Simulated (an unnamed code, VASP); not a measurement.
Given: the input of a run of the unnamed code on HCN.

The input input.yaml:

```yaml
crystal:
  lattice:
    - [-2.316058, 2.316058, 2.159901]
    - [2.316058, -2.316058, 2.159901]
    - [2.316058, 2.316058, -2.159901]
  atoms:
    - { symbol: "N", position: [0.271929, 0.271929, 0.0] }
    - { symbol: C, position: [0.003674, 0.003674, 0.0] }
    - { symbol: H, position: [0.752097, 0.752097, 0.0] }
hamiltonian:
  xc: { exchange: pbe, correlation: pbe, exx: { coeff: 0.1 } }
  pseudopotentials: { kind: paw }
kpoints:
  mp_grid: { grid: [5, 5, 5] }
scf:
  occupations: { method: fermi_dirac, width: 0.05 }
output:
  forces: true
  stress: true
  eigenvalues: true
```

Potentials or basis: unnamed-code PAW.

Run with:

```sh
$ dft run input.yaml --threads 2 --pin off --max-ram 5632MiB --backend cpu --events-out ev --progress --plain --runs-dir out
```

**Question.** Translate it to VASP 6.6.1. Potentials there: VASP PAW PBE potentials, release 64 (N_h, C_h, H_h).

**Answer.** As run (the cutoff follows the program's own potentials):

POSCAR

```
HCN
1.0
   -2.3160580000      2.3160580000      2.1599010000
    2.3160580000     -2.3160580000      2.1599010000
    2.3160580000      2.3160580000     -2.1599010000
N C H
1 1 1
Direct
    0.2719290000      0.2719290000      0.0000000000
    0.0036740000      0.0036740000      0.0000000000
    0.7520970000      0.7520970000      0.0000000000
```

File INCAR.step1:

```
SYSTEM = HCN
PREC     = Accurate       ! precision mode
ENCUT    = 1000           ! plane-wave cutoff, eV
EDIFF    = 1E-5           ! SCF threshold, eV
ISMEAR   = -1             ! smearing method
SIGMA    = 0.05           ! smearing width, eV
LREAL    = .False.        ! projectors in reciprocal space
LASPH    = .True.         ! aspherical terms in the spheres
NELM     = 120            ! most SCF steps
ALGO     = Normal         ! electronic algorithm
ISIF     = 2              ! what is computed and relaxed
LWAVE    = .True.         ! write WAVECAR
GGA      = PE             ! functional
NBANDS   = 12             ! bands
GGA_COMPAT= .False.
```

The input INCAR.step2:

```
SYSTEM = HCN
PREC     = Accurate       ! precision mode
ENCUT    = 1000           ! plane-wave cutoff, eV
EDIFF    = 1E-6           ! SCF threshold, eV
ISMEAR   = -1             ! smearing method
SIGMA    = 0.05           ! smearing width, eV
LREAL    = .False.        ! projectors in reciprocal space
LASPH    = .True.         ! aspherical terms in the spheres
NELM     = 120            ! most SCF steps
ALGO     = Normal         ! electronic algorithm
ISIF     = 2              ! what is computed and relaxed
LWAVE    = .False.        ! write WAVECAR
LCHARG   = .True.         ! write CHGCAR
GGA      = PE             ! functional
LHFCALC  = .True.         ! exact exchange
AEXX     = 0.1            ! exact-exchange fraction
PRECFOCK = Normal       
LELF     = .True.         ! ELF
LVHAR    = .True.       
ISTART   = 1            
NBANDS   = 12             ! bands
GGA_COMPAT= .False.
```

Contents of KPOINTS:

```
Automatic mesh
0
Gamma
  5 5 5
  0 0 0
```

Potentials or basis: VASP PAW PBE potentials, release 64 (N_h, C_h, H_h).

Launch:

```bash
$ cat potpaw_PBE.64/N_h/POTCAR potpaw_PBE.64/C_h/POTCAR potpaw_PBE.64/H_h/POTCAR > POTCAR
$ cp INCAR.step1 INCAR
$ mpirun -np 1 vasp_std > vasp.out
$ cp INCAR.step2 INCAR
$ mpirun -np 1 vasp_std > vasp.out
```

Both were run:

|  | VASP | unnamed code | unnamed code less VASP |
| --- | --- | --- | --- |
| gap on the k mesh at the Fermi level (eV) | 7.82 | 7.82 | -0.004 |
| least direct gap on the mesh (eV) | 8.16 | 8.15 | -0.004 |
| rms of the force components (eV/Å) | 0.400 | 0.427 | +0.0272 |

VASP's potentials were made for PBE, not for PBE-based global hybrid. Atom by atom the forces differ by 0.028 eV/Å (rms over components). With one functional, cell and mesh, what is left measures potentials, basis and numerics.

Noted on the unnamed code's run: odd divisions of the mesh miss points on the zone boundary, where band edges often lie, so the gap on the mesh can be too wide.

How long it took:

- unnamed code: 7.9 s of wall time on 2 threads of an Intel Xeon 6975P-C (Granite Rapids), started by `dft run input.yaml --threads 2 --pin off --max-ram 5632MiB --backend cpu --events-out ev --progress --plain --runs-dir out`.

Each run was timed once on a shared host, so it is rough. A time includes anything else that the run computed. The unnamed code was a development build.
